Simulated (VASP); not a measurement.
# ZnS7 (Fm-3m) in VASP: further runs, part 2 of 2

VASP 6.6.1. Earlier steps stand in the parts before.

### Step 3. Single point, PBE

This run uses another cell than the first one, of 16.71 Å³/atom.

INCAR reads:

```
PREC = Accurate ; ENCUT = 500
EDIFF = 1E-6 ; ISMEAR = 0
SIGMA = 0.2 ; LREAL = F
LASPH = T ; NELM = 120
ALGO = Normal ; ISIF = 2
LWAVE = F ; LCHARG = T
GGA = PE ; LELF = T
LVHAR = T ; NBANDS = 37
GGA_COMPAT = F
```

KPOINTS reads:

```
regular mesh
0
Gamma
  3 3 3
```

POSCAR reads:

```
ZnS7
1.0
    0.0000000000      4.0586667711      4.0586667711
    4.0586667711      0.0000000000      4.0586667711
    4.0586667711      4.0586667711      0.0000000000
Zn S
1 7
Direct
    0.0000000000      0.0000000000      0.0000000000
    0.0000000000      0.5000000000      0.5000000000
    0.5000000000      0.5000000000      0.0000000000
    0.5000000000      0.0000000000      0.5000000000
    0.5000000000      0.0000000000      0.0000000000
    0.0000000000      0.5000000000      0.0000000000
    0.5000000000      0.5000000000      0.5000000000
    0.0000000000      0.0000000000      0.5000000000
```

Potentials or basis: VASP PAW PBE potentials, release 64 (Zn, S).

Started as:

```bash
> cat potpaw_PBE.64/Zn/POTCAR potpaw_PBE.64/S/POTCAR > POTCAR
> mpirun -np 1 vasp_std > vasp.out
```

OUTCAR:

```text
PREC = Accurate
   ENCUT = 500
   EDIFF = 1E-6
   ISMEAR = 0
   LREAL = F
   LASPH = T
   NELM = 120
   ISIF = 2
   GGA = PE

 ion  position               nearest neighbor table
   1  0.000  0.000  0.000-   5 2.87   6 2.87   8 2.87   2 2.87   4 2.87   8 2.87   2 2.87   3 2.87
                             6 2.87   3 2.87   4 2.87   5 2.87
   2  0.000  0.500  0.500-   1 2.87   1 2.87
   3  0.500  0.500  0.000-   1 2.87   1 2.87
   4  0.500  0.000  0.500-   1 2.87   1 2.87
   5  0.500  0.000  0.000-   1 2.87   1 2.87
   6  0.000  0.500  0.000-   1 2.87   1 2.87
   7  0.500  0.500  0.500-
   8  0.000  0.000  0.500-   1 2.87   1 2.87

  LATTYP: Found a face centered cubic cell.
 ALAT       =     8.1173335422

  Lattice vectors:

 A1 = (   0.0000000000,   4.0586667711,   4.0586667711)
 A2 = (   4.0586667711,   0.0000000000,   4.0586667711)
 A3 = (   4.0586667711,   4.0586667711,   0.0000000000)

Analysis of symmetry for initial positions (statically):
=====================================================================
 Subroutine PRICEL returns:
 Original cell was already a primitive cell.

 Routine SETGRP: Setting up the symmetry group for a
 face centered cubic supercell.

 Subroutine GETGRP returns: Found 48 space group operations
 (whereof 48 operations were pure point group operations)
 out of a pool of 48 trial point group operations.

The static configuration has the point symmetry O_h .

Analysis of symmetry for dynamics (positions and initial velocities):
=====================================================================
 Subroutine PRICEL returns:
 Original cell was already a primitive cell.

 Routine SETGRP: Setting up the symmetry group for a
 face centered cubic supercell.

 Subroutine GETGRP returns: Found 48 space group operations
 (whereof 48 operations were pure point group operations)
[... 116 lines left out ...]
  Thomas-Fermi vector in A             =   2.345634
   LORBIT       =      0    0 simple, 1 ext, 2 COOP (PROOUT), +10 PAW based schemes
   GGA     = PE    functional components
   LHFCALC =     F    Hartree Fock is set to
   AEXX    =    0.0000 exact exchange contribution
   IVDW    =     0    specifies the selected vdW correction
   LEPSILON=     F    determine dielectric tensor
   LRPA    =     F    only Hartree local field effects (RPA)
 non-spin polarized calculation
 Gauss-broadening in eV      SIGMA  =   0.20
  energy-cutoff  :      500.00
  volume of cell :      133.72
 maximum number of plane-waves:      3479
 NGX is ok and might be reduce to    42

 number of electron      53.9999986 magnetization

 Free energy of the ion-electron system (eV)
  ---------------------------------------------------
  ext. energy  EPLUGINS =         0.00000000
  ---------------------------------------------------
  free energy    TOTEN  =       -21.14407088 eV

  energy without entropy =      -20.94054225  energy(sigma->0) =      -21.04230657

 E-fermi :   6.2406     XC(G=0): -10.9082

 val. band max:        6.2123006304   @ k =   0.3333   0.3333   0.0000
 cond. band min:       6.3024111950   @ k =   0.3333   0.0000   0.0000
 fundamental gap:      0.0901105646
 Fermi energy:         6.2406257242

 k-point     1 :       0.0000    0.0000    0.0000
  band No.  band energies     occupation
      1      -9.7339      2.00000
      2      -6.2728      2.00000
      3      -6.2728      2.00000
      4      -6.2728      2.00000
      5      -5.5195      2.00000
      6      -4.7837      2.00000
[... 149 lines left out ...]
     36      11.5371      0.00000
     37      13.5198      0.00000

------------------------ aborting loop because EDIFF is reached ----------------------------------------

  FORCE on cell =-STRESS in cart. coord.  units (eV):
  Direction    XX          YY          ZZ          XY          YZ          ZX
  --------------------------------------------------------------------------------------
  -------------------------------------------------------------------------------------
  Total       -0.5306666     -0.5306666     -0.5306666      0.0000000     -0.0000000     -0.0000000
  in kB       -6.3584625     -6.3584625     -6.3584625      0.0000000     -0.0000000     -0.0000000
  external PRESSURE =      -6.3584625 kB  Pullay stress =       0.0000000 kB

 VOLUME and BASIS-vectors are now :
 -----------------------------------------------------------------------------
  energy-cutoff  :      500.00
  volume of cell :      133.72
      direct lattice vectors                 reciprocal lattice vectors
     0.000000000  4.058666771  4.058666771    -0.123193164  0.123193164  0.123193164
     4.058666771  0.000000000  4.058666771     0.123193164 -0.123193164  0.123193164
     4.058666771  4.058666771  0.000000000     0.123193164  0.123193164 -0.123193164

 POSITION                                       TOTAL-FORCE (eV/Angst)
 -----------------------------------------------------------------------------------
      0.00000      0.00000      0.00000        -0.000000      0.000000     -0.000000
      4.05867      2.02933      2.02933        -0.000000     -0.000000     -0.000000
      2.02933      2.02933      4.05867        -0.000000      0.000000     -0.000000
      2.02933      4.05867      2.02933         0.000000     -0.000000     -0.000000
      0.00000      2.02933      2.02933         0.000000     -0.000000      0.000000
      2.02933      0.00000      2.02933        -0.000000      0.000000     -0.000000
      4.05867      4.05867      4.05867        -0.000000      0.000000     -0.000000
      2.02933      2.02933      0.00000        -0.000000      0.000000      0.000000
 -----------------------------------------------------------------------------------
    total drift:                               -0.000000     -0.000000      0.000000

  FREE ENERGIE OF THE ION-ELECTRON SYSTEM (eV)
  ---------------------------------------------------
  free  energy   TOTEN  =       -21.1440708821 eV

  energy  without entropy=      -20.9405422531  energy(sigma->0) =      -21.04230657
```

OSZICAR:

```text
N       E                     dE             d eps       ncg     rms          rms(c)
DAV:   1     0.393071934746E+03    0.39307E+03   -0.23433E+04   296   0.141E+03
DAV:   2     0.220859778147E+02   -0.37099E+03   -0.35492E+03   328   0.319E+02
DAV:   3    -0.200518282366E+02   -0.42138E+02   -0.40363E+02   379   0.108E+02
DAV:   4    -0.215743906109E+02   -0.15226E+01   -0.14904E+01   334   0.206E+01
DAV:   5    -0.216042892211E+02   -0.29899E-01   -0.29877E-01   376   0.314E+00    0.191E+01
DAV:   6    -0.212091288382E+02    0.39516E+00   -0.80855E-01   382   0.223E+01    0.121E+01
DAV:   7    -0.211864476406E+02    0.22681E-01   -0.57715E-01   352   0.403E+00    0.200E+00
DAV:   8    -0.211507293332E+02    0.35718E-01   -0.25101E-01   363   0.203E+00    0.670E-01
DAV:   9    -0.211440082491E+02    0.67211E-02   -0.25494E-02   336   0.700E-01    0.257E-01
DAV:  10    -0.211440773269E+02   -0.69078E-04   -0.41645E-03   339   0.385E-01    0.120E-01
DAV:  11    -0.211440536335E+02    0.23693E-04   -0.17050E-04   368   0.846E-02    0.756E-02
DAV:  12    -0.211440705855E+02   -0.16952E-04   -0.45088E-05   331   0.316E-02    0.112E-02
DAV:  13    -0.211440708821E+02   -0.29654E-06   -0.37151E-06   256   0.945E-03
   1 F= -.21144071E+02 E0= -.21042307E+02  d E =-.203529E+00
```

stdout:

```text
POSCAR found type information on POSCAR ZnS
 POSCAR found :  2 types and       8 ions
 scaLAPACK will be used
 LDA part: xc-table for (Slater+PW92), standard interpolation
 POSCAR, INCAR and KPOINTS ok, starting setup
 FFT: planning ... GRIDC
 FFT: planning ... GRID_SOFT
 FFT: planning ... GRID
 WAVECAR not read
 entering main loop
```

Wall time 36 s (1 thread of Intel Xeon 8481C, shared host); peak memory 0.24 GiB.

What came out:

```yaml
Free_energy: -21.1441 eV
Pressure: -0.6 GPa
Band_gap_on_the_k_mesh: zero (bands 27 and 28 overlap by 1.61 eV)
```

Levels at points of the mesh, in eV from the Fermi level:
```
           k point  band 24  band 25  band 26  band 27  band 28  band 29
(0.00, 0.00, 0.00)    -0.16    -0.16    -0.16     1.67     1.67     1.67
```

Caveat: the k points lie up to 0.45 Å⁻¹ apart, too coarse for converged energies and pressures of a metal.

The gap in the log of VASP goes by the Fermi energy; the results here count the filled bands.